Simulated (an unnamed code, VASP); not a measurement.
# V: VASP beside the unnamed code

```
V
1.0
     2.58682    0.00000    0.00000
    -1.29341    2.24025    0.00000
     0.00000    0.00000    4.69163
V
2
Cartesian
  0.0000 1.4935 1.1729
  1.2934 0.7467 3.5187
```

Alike in both runs: task single point; functional r2SCAN; k mesh 12 × 12 × 6; occupations fermi-dirac, width 0.05 eV; collinear spin.

|  | VASP | unnamed code |
| --- | --- | --- |
| version | VASP 6.6.1 | unnamed code |
| potentials or method | VASP PAW PBE potentials, release 64 (V_sv) | unnamed-code PAW |
| plane-wave cutoff (eV) | 520 | 500 |
| valence electrons in the cell | 26 | 26 |

|  | VASP | unnamed code | unnamed code less VASP |
| --- | --- | --- | --- |
| gap on the k mesh at the Fermi level (eV) | none | none | - |
| pressure (GPa) | 1.0 | 0.4 | -0.65 |
| traceless stress, the component that is largest in VASP (GPa) | -0.95 | -0.90 | +0.055 |
| net moment per atom (μB) | 0.00 | 0.00 | 0.000 |

VASP's potentials were made for PBE, not for r2SCAN. A gap of «none» marks a metal or a gap that the smearing closes.

Noted on the unnamed code's run: the magnetic or orbital state may not be the lowest.

Cost of the runs:

- unnamed code: 24 s of wall time on 2 threads of an AMD EPYC 7R43 (Zen 3), started by `dft run input.yaml --threads 2 --pin off --max-ram 5632MiB --backend cpu --events-out ev --progress --plain --runs-dir out`.

Each time is that of a single run on a shared host, so it is rough. A run may also have computed things that aren't shown. The unnamed code was a development build. These times show the scale of the cost.
